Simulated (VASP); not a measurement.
# Cu: single point with PBE

Crystal: Cu.

```
Cu
1.0
     0.00000    2.12453    2.12453
     2.12453    0.00000    2.12453
     2.12453    2.12453    0.00000
Cu
2
Direct
  0.87500 0.87500 0.87500
  0.12500 0.12500 0.12500
```

This isn't the form of Cu at room conditions, which is fcc.

* Program: VASP 6.6.1
* Task: single point
* Functional: PBE
* Potentials or basis: VASP PAW PBE potentials, release 64 (Cu)
* Cutoff: 600 eV
* k mesh: 13 × 13 × 13
* Occupations: fermi-dirac, width 0.08 eV
* Spin: no spin polarisation

* Pressure: 207.2 GPa
* Band gap on the k mesh: zero (bands 11 and 12 overlap by 1.05 eV)

Levels at points of the mesh, in eV from the Fermi level:
| k point | band 7 | band 8 | band 9 | band 10 | band 11 | band 12 | band 13 | band 14 | band 15 | band 16 |
| --- | --- | --- | --- | --- | --- | --- | --- | --- | --- | --- |
| (0.00, 0.00, 0.00) | -3.95 | -3.95 | -3.95 | -2.01 | -2.01 | 15.70 | 15.70 | 15.70 | 15.84 | 15.84 |

Wall time 20 s on 1 thread of Intel Xeon 8481C, on a shared host, peak memory 0.16 GiB.

Caveat: atoms lie so close that the PAW spheres overlap strongly, which falsifies energies and pressures; the cell stands under pressure.
